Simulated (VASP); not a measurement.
# Mg3ZrN (Pm-3m) in VASP: single point with PBE

Aim: the single point of Mg3ZrN with PBE.

Everything below comes from runs of VASP 6.6.1. Logs are shortened: lines on timing, memory, paths and dates and some standing lists are left out, and cuts for length are marked.

**1. The cell of the first run**

Symmetry: Pm-3m, No. 221, cubic system. Conventional cell: a = 4.246 Å, b = 4.246 Å, c = 4.246 Å, α = 90.00°, β = 90.00°, γ = 90.00°. Mg (site symmetry 4/mmm) has 2 N at 2.12 Å within 2.8 Å. Within 4.0 Å of Zr (site symmetry m-3m) lie 12 Mg at 3.00 Å and 8 N at 3.68 Å. N (site symmetry m-3m) has 6 Mg at 2.12 Å within 2.8 Å.

The cell was generated, and may not be a known phase.

**2. Single point, PBE**

Input file INCAR:

```
  PREC = Accurate
  ENCUT = 600
  EDIFF = 1E-6
  ISMEAR = 0
  SIGMA = 0.1
  LREAL = False
  LASPH = True
  NELM = 120
  ALGO = Normal
  ISIF = 2
  LWAVE = False
  LCHARG = False
  GGA = PE
  NBANDS = 20
  GGA_COMPAT = False
```

Input file KPOINTS:

```
Automatic mesh
0
Gamma
  4 4 4
```

Input file POSCAR:

```
Mg3ZrN
1.0
    4.2461816200      0.0000000000      0.0000000000
    0.0000000000      4.2461816200      0.0000000000
    0.0000000000      0.0000000000      4.2461816200
Mg Zr N
3 1 1
Direct
    0.0000000000      0.5000000000      0.5000000000
    0.5000000000      0.5000000000      0.0000000000
    0.5000000000      0.0000000000      0.5000000000
    0.0000000000      0.0000000000      0.0000000000
    0.5000000000      0.5000000000      0.5000000000
```

Potentials or basis: VASP PAW PBE potentials, release 64 (Mg, Zr_sv, N).

Launch:

```
> cat potpaw_PBE.64/Mg/POTCAR potpaw_PBE.64/Zr_sv/POTCAR potpaw_PBE.64/N/POTCAR > POTCAR
> mpirun -np 1 vasp_std > vasp.out
```

OUTCAR:

```text
PREC = Accurate
   ENCUT = 600
   EDIFF = 1E-6
   ISMEAR = 0
   LREAL = False
   LASPH = True
   NELM = 120
   ISIF = 2
   GGA = PE

 ion  position               nearest neighbor table
   1  0.000  0.500  0.500-   5 2.12   5 2.12   4 3.00   2 3.00   2 3.00   4 3.00   3 3.00   4 3.00
                             4 3.00   2 3.00   3 3.00   3 3.00   2 3.00   3 3.00
   2  0.500  0.500  0.000-   5 2.12   5 2.12   4 3.00   1 3.00   1 3.00   3 3.00   3 3.00   3 3.00
                             4 3.00   3 3.00   1 3.00   4 3.00   1 3.00   4 3.00
   3  0.500  0.000  0.500-   5 2.12   5 2.12   4 3.00   1 3.00   2 3.00   4 3.00   1 3.00   2 3.00
                             2 3.00   2 3.00   1 3.00   4 3.00   4 3.00   1 3.00
   4  0.000  0.000  0.000-   1 3.00   2 3.00   3 3.00   1 3.00   3 3.00   1 3.00   2 3.00   1 3.00
                             2 3.00   3 3.00   3 3.00   2 3.00
   5  0.500  0.500  0.500-   1 2.12   2 2.12   3 2.12   2 2.12   3 2.12   1 2.12

  LATTYP: Found a simple cubic cell.
 ALAT       =     4.2461816200

  Lattice vectors:

 A1 = (   4.2461816200,   0.0000000000,   0.0000000000)
 A2 = (   0.0000000000,   4.2461816200,   0.0000000000)
 A3 = (   0.0000000000,   0.0000000000,   4.2461816200)

Analysis of symmetry for initial positions (statically):
=====================================================================
 Subroutine PRICEL returns:
 Original cell was already a primitive cell.

 Routine SETGRP: Setting up the symmetry group for a
 simple cubic supercell.

 Subroutine GETGRP returns: Found 48 space group operations
 (whereof 48 operations were pure point group operations)
 out of a pool of 48 trial point group operations.

The static configuration has the point symmetry O_h .

Analysis of symmetry for dynamics (positions and initial velocities):
=====================================================================
 Subroutine PRICEL returns:
 Original cell was already a primitive cell.

 Routine SETGRP: Setting up the symmetry group for a
 simple cubic supercell.

 Subroutine GETGRP returns: Found 48 space group operations
 (whereof 48 operations were pure point group operations)
 out of a pool of 48 trial point group operations.

The dynamic configuration has the point symmetry O_h .

 Subroutine INISYM returns: Found 48 space group operations
 (whereof 48 operations are pure point group operations),
 and found     1 'primitive' translations

----------------------------------------------------------------------------------------

                                     Primitive cell

  volume of cell :      76.5589

  direct lattice vectors                    reciprocal lattice vectors
     4.246181620  0.000000000  0.000000000     0.235505706  0.000000000  0.000000000
     0.000000000  4.246181620  0.000000000     0.000000000  0.235505706  0.000000000
     0.000000000  0.000000000  4.246181620     0.000000000  0.000000000  0.235505706

  length of vectors
     4.246181620  4.246181620  4.246181620     0.235505706  0.235505706  0.235505706

  position of ions in fractional coordinates (direct lattice)
     0.000000000  0.500000000  0.500000000
     0.500000000  0.500000000  0.000000000
     0.500000000  0.000000000  0.500000000
     0.000000000  0.000000000  0.000000000
     0.500000000  0.500000000  0.500000000

  ion indices of the primitive-cell ions
   primitive index   ion index
                 1           1
                 2           2
                 3           3
                 4           4
                 5           5

----------------------------------------------------------------------------------------

 KPOINTS: Automatic mesh

Automatic generation of k-mesh.
 Grid dimensions read from file:
 generate k-points for:    4    4    4

 Generating k-lattice:

  Cartesian coordinates                     Fractional coordinates (reciprocal lattice)
     0.058876426  0.000000000  0.000000000     0.250000000  0.000000000  0.000000000
     0.000000000  0.058876426  0.000000000     0.000000000  0.250000000  0.000000000
     0.000000000  0.000000000  0.058876426     0.000000000  0.000000000  0.250000000

  Length of vectors
     0.058876426  0.058876426  0.058876426

  Shift w.r.t. Gamma in fractional coordinates (k-lattice)
     0.000000000  0.000000000  0.000000000

 Subroutine IBZKPT returns following result:
 ===========================================

 Found     10 irreducible k-points:

 Following reciprocal coordinates:
            Coordinates               Weight
  0.000000  0.000000  0.000000      1.000000
  0.250000  0.000000  0.000000      6.000000
  0.500000  0.000000  0.000000      3.000000
  0.250000  0.250000  0.000000     12.000000
  0.500000  0.250000  0.000000     12.000000
  0.500000  0.500000  0.000000      3.000000
  0.250000  0.250000  0.250000      8.000000
  0.500000  0.250000  0.250000     12.000000
  0.500000  0.500000  0.250000      6.000000
  0.500000  0.500000  0.500000      1.000000
   k-points           NKPTS =     10   k-points in BZ     NKDIM =     10   number of bands    NBANDS=     20
   number of dos      NEDOS =    301   number of ions     NIONS =      5
   total plane-waves  NPLWV =  46656
   dimension x,y,z NGX =    36 NGY =   36 NGZ =   36
   dimension x,y,z NGXF=    72 NGYF=   72 NGZF=   72
   ions per type =               3   1   1
   NGX,Y,Z   is equivalent  to a cutoff of  14.09, 14.09, 14.09 a.u.
   NGXF,Y,Z  is equivalent  to a cutoff of  28.19, 28.19, 28.19 a.u.
 SYSTEM =  unknown system
   PREC   = accura    normal or accurate (medium, high low for compatibility)
   ISTART =      0    job   : 0-new  1-cont  2-samecut
   ICHARG =      2    charge: 1-file 2-atom 10-const
   ISPIN  =      1    spin polarized calculation?
   LNONCOLLINEAR =      F non collinear calculations
   LSORBIT =      F    spin-orbit coupling
   LASPH  =      T    aspherical Exc in radial PAW
   ENCUT  =  600.0 eV  44.10 Ry    6.64 a.u.   8.48  8.48  8.48*2*pi/ulx,y,z
   NELM   =    120;   NELMIN=  2; NELMDL= -5     # of ELM steps
   EDIFF  = 0.1E-05   stopping-criterion for ELM
   LREAL  =      F    real-space projection
   EDIFFG = 0.1E-04   stopping-criterion for IOM
   NSW    =      0    number of steps for IOM
   IBRION =     -1    ionic relax: 0-MD 1-quasi-New 2-CG
   NFREE  =      0    steps in history (QN), initial steepest desc. (CG)
   ISIF   =      2    stress and relaxation
   ISYM   =      2    0-nonsym 1-usesym 2-fastsym
   POTIM  = 0.5000    time-step for ionic-motion
   TEBEG  =    0.0;   TEEND  =   0.0 temperature during run
   PSTRESS=    0.0 pullay stress
   NELECT =      23.0000    total number of electrons
   NUPDOWN=      -1.0000    fix difference up-down
   EMIN   =  10.00;   EMAX   =-10.00  energy-range for DOS
   EFERMI =   0.00;   METHOD = LEGACY
   ISMEAR =     0;   SIGMA  =   0.10  broadening in eV -4-tet -1-fermi 0-gaus
   EFERMI_NEDOS =   21; number of points for ismear=-14 and -15
   IALGO  =     38    algorithm
   IMIX   =      4    mixing-type and parameters
     AMIX     =   0.40;   BMIX     =  1.00
     AMIX_MAG =   1.60;   BMIX_MAG =  1.00
  volume/ion in A,a.u.               =      15.31       103.33
  Fermi-wavevector in a.u.,A,eV,Ry     =   1.096442  2.071974 16.356712  1.202184
  Thomas-Fermi vector in A             =   2.232784
   LORBIT       =      0    0 simple, 1 ext, 2 COOP (PROOUT), +10 PAW based schemes
   GGA     = PE    functional components
   LHFCALC =     F    Hartree Fock is set to
   AEXX    =    0.0000 exact exchange contribution
   IVDW    =     0    specifies the selected vdW correction
   LEPSILON=     F    determine dielectric tensor
   LRPA    =     F    only Hartree local field effects (RPA)
 non-spin polarized calculation
 Gauss-broadening in eV      SIGMA  =   0.10
  energy-cutoff  :      600.00
  volume of cell :       76.56
 maximum number of plane-waves:      2562
 NGX is ok and might be reduce to    36
   NGX = 17   NGY = 17   NGZ = 17

 number of electron      23.0000000 magnetization

 Free energy of the ion-electron system (eV)
  ---------------------------------------------------
  ext. energy  EPLUGINS =         0.00000000
  ---------------------------------------------------
  free energy    TOTEN  =       -20.34019844 eV

  energy without entropy =      -20.32676359  energy(sigma->0) =      -20.33348101

 E-fermi :   6.1011     XC(G=0): -10.3824

 val. band max:        5.9385194253   @ k =   0.5000   0.2500   0.2500
 cond. band min:       6.1938733382   @ k =   0.2500   0.2500   0.0000
 fundamental gap:      0.2553539129
 Fermi energy:         6.1011095858

 k-point     1 :       0.0000    0.0000    0.0000
  band No.  band energies     occupation
      1     -43.0563      2.00000
      2     -21.1190      2.00000
      3     -21.1190      2.00000
      4     -21.1190      2.00000
      5      -8.6147      2.00000
      6       1.0060      2.00000
[... 12 lines left out ...]
     19      13.1748      0.00000
     20      13.5555      0.00000

 k-point     2 :       0.2500    0.0000    0.0000
  band No.  band energies     occupation
      1     -43.0557      2.00000
      2     -21.1369      2.00000
      3     -21.1180      2.00000
      4     -21.1180      2.00000
      5      -8.5263      2.00000
      6       0.3168      2.00000
[... 12 lines left out ...]
     19      13.4330      0.00000
     20      14.0947      0.00000

 k-point     3 :       0.5000    0.0000    0.0000
  band No.  band energies     occupation
      1     -43.0551      2.00000
      2     -21.1547      2.00000
      3     -21.1170      2.00000
      4     -21.1170      2.00000
      5      -8.4339      2.00000
      6      -0.2026      2.00000
[... 12 lines left out ...]
     19      12.7598      0.00000
     20      13.8337      0.00000

 k-point     4 :       0.2500    0.2500    0.0000
  band No.  band energies     occupation
      1     -43.0551      2.00000
      2     -21.1359      2.00000
      3     -21.1346      2.00000
      4     -21.1170      2.00000
      5      -8.4516      2.00000
      6       0.4364      2.00000
[... 12 lines left out ...]
     19      13.2344      0.00000
     20      13.7575      0.00000

 k-point     5 :       0.5000    0.2500    0.0000
  band No.  band energies     occupation
      1     -43.0545      2.00000
      2     -21.1523      2.00000
      3     -21.1335      2.00000
      4     -21.1159      2.00000
      5      -8.3740      2.00000
      6       0.2324      2.00000
[... 12 lines left out ...]
     19      13.0153      0.00000
     20      13.7233      0.00000

 k-point     6 :       0.5000    0.5000    0.0000
  band No.  band energies     occupation
      1     -43.0540      2.00000
      2     -21.1500      2.00000
      3     -21.1500      2.00000
      4     -21.1149      2.00000
      5      -8.3120      2.00000
      6       0.8884      2.00000
[... 12 lines left out ...]
     19      12.8756      0.00000
     20      12.8756      0.00000

 k-point     7 :       0.2500    0.2500    0.2500
  band No.  band energies     occupation
      1     -43.0546      2.00000
      2     -21.1348      2.00000
      3     -21.1329      2.00000
      4     -21.1329      2.00000
      5      -8.3822      2.00000
      6       0.6778      2.00000
[... 12 lines left out ...]
     19      12.6307      0.00000
     20      14.3846      0.00000

 k-point     8 :       0.5000    0.2500    0.2500
  band No.  band energies     occupation
      1     -43.0540      2.00000
      2     -21.1501      2.00000
      3     -21.1325      2.00000
      4     -21.1313      2.00000
      5      -8.3103      2.00000
      6       0.5435      2.00000
[... 12 lines left out ...]
     19      13.0052      0.00000
     20      13.9976      0.00000

 k-point     9 :       0.5000    0.5000    0.2500
  band No.  band energies     occupation
      1     -43.0535      2.00000
      2     -21.1478      2.00000
      3     -21.1478      2.00000
      4     -21.1303      2.00000
      5      -8.2444      2.00000
      6       0.9270      2.00000
[... 12 lines left out ...]
     19      13.5697      0.00000
     20      13.5697      0.00000

 k-point    10 :       0.5000    0.5000    0.5000
  band No.  band energies     occupation
      1     -43.0530      2.00000
      2     -21.1456      2.00000
      3     -21.1456      2.00000
      4     -21.1456      2.00000
      5      -8.1742      2.00000
      6       0.9653      2.00000
[... 12 lines left out ...]
     19      14.0514      0.00000
     20      14.0514      0.00000

------------------------ aborting loop because EDIFF is reached ----------------------------------------

  FORCE on cell =-STRESS in cart. coord.  units (eV):
  Direction    XX          YY          ZZ          XY          YZ          ZX
  --------------------------------------------------------------------------------------
  -------------------------------------------------------------------------------------
  Total        6.2663132      6.2663132      6.2663132     -0.0000000     -0.0000000     -0.0000000
  in kB      131.1375257    131.1375257    131.1375257     -0.0000000     -0.0000000     -0.0000000
  external PRESSURE =     131.1375257 kB  Pullay stress =       0.0000000 kB

 VOLUME and BASIS-vectors are now :
 -----------------------------------------------------------------------------
  energy-cutoff  :      600.00
  volume of cell :       76.56
      direct lattice vectors                 reciprocal lattice vectors
     4.246181620  0.000000000  0.000000000     0.235505706  0.000000000  0.000000000
     0.000000000  4.246181620  0.000000000     0.000000000  0.235505706  0.000000000
     0.000000000  0.000000000  4.246181620     0.000000000  0.000000000  0.235505706

 POSITION                                       TOTAL-FORCE (eV/Angst)
 -----------------------------------------------------------------------------------
      0.00000      2.12309      2.12309         0.000000      0.000000      0.000000
      2.12309      2.12309      0.00000         0.000000      0.000000      0.000000
      2.12309      0.00000      2.12309         0.000000      0.000000      0.000000
      0.00000      0.00000      0.00000         0.000000      0.000000      0.000000
      2.12309      2.12309      2.12309         0.000000      0.000000      0.000000
 -----------------------------------------------------------------------------------
    total drift:                                0.000000      0.000000      0.000000

  FREE ENERGIE OF THE ION-ELECTRON SYSTEM (eV)
  ---------------------------------------------------
  free  energy   TOTEN  =       -20.3401984371 eV

  energy  without entropy=      -20.3267635882  energy(sigma->0) =      -20.33348101
```

Run time: 28 s. Hardware: 1 thread of Intel Xeon (Emerald Rapids), shared host; peak memory 0.21 GiB.

What came out:

- Free energy: -20.3402 eV
- Pressure: 13.1 GPa
- Band gap on the k mesh: zero (an odd number of electrons rules out a gap without spin polarisation)

Levels at points of the mesh, in eV from the Fermi level:
```tsv
k point	band 7	band 8	band 9	band 10	band 11	band 12	band 13	band 14	band 15	band 16
(0.00, 0.00, 0.00)	-3.95	-3.95	-3.95	-1.89	-1.89	0.65	0.65	0.65	3.89	3.89
(0.50, 0.00, 0.00)	-3.99	-3.99	-2.16	-1.43	-1.02	0.56	0.56	0.89	1.73	2.83
(0.50, 0.50, 0.00)	-5.21	-3.64	-3.08	-1.68	-0.36	-0.36	0.69	0.69	1.52	1.83
(0.50, 0.50, 0.50)	-5.14	-5.14	-0.88	-0.88	-0.88	0.22	0.22	0.22	1.20	1.86
```

Caveat: the k points lie up to 0.37 Å⁻¹ apart, too coarse for converged energies and pressures of a metal.

The gap in the log of VASP goes by the Fermi energy; the results here count the filled bands.